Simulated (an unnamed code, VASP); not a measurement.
TiO2 in VASP and in the unnamed code

```
Ti O
1.0
     4.59410    0.00000    0.00000
     0.00000    4.59410    0.00000
     0.00000    0.00000    2.95890
Ti O
2 4
Direct
  0.00000 0.00000 0.00000
  0.50000 0.50000 0.50000
  0.30570 0.30570 0.00000
  0.19430 0.80570 0.50000
  0.69430 0.69430 0.00000
  0.80570 0.19430 0.50000
```

Alike in both runs: task single point; functional r2SCAN; k mesh 5 × 5 × 7; collinear spin.

|  | VASP | unnamed code |
| --- | --- | --- |
| version | VASP 6.6.1 | unnamed code |
| potentials or method | VASP PAW PBE potentials, release 64 (Ti_sv, O) | PAW, plane waves, scalar-relativistic |
| plane-wave cutoff (eV) | 520 | 500 |
| occupations | gaussian, width 0.01 eV | fixed |
| valence electrons in the cell | 48 | 48 |

The unnamed code gave:

* pressure (GPa): 0.1
* traceless stress, the component that is largest in VASP (GPa): -0.44
* rms of the force components (eV/Å): 0.069
* net moment per atom (μB): 0.00

Q: Which values does VASP return?

A: Pressure (GPa): 1.4; traceless stress, the component that is largest in VASP (GPa): 0.06; rms of the force components (eV/Å): 0.086; net moment per atom (μB): 0.00.

VASP's potentials were made for PBE, not for r2SCAN. Atom by atom the forces differ by 0.017 eV/Å (rms over components). The unnamed code's warnings: seeded moment not kept, stability check not made.

Run times:

|  | VASP | unnamed code |
| --- | --- | --- |
| wall time | not given | 22 s |
| run on | 1 core | 2 threads |
| processor | Intel Xeon 6975P-C | Arm Neoverse V1 |
| launch command | `mpirun -np 1 vasp_std > vasp.out` | `dft run input.yaml --threads 2 --pin off --max-ram 5120MiB --backend cpu --events-out ev --progress --plain --runs-dir out` |

Each time is that of a single run on a shared host, so it is rough. A run may also have computed things that aren't shown. The unnamed code was a development build.
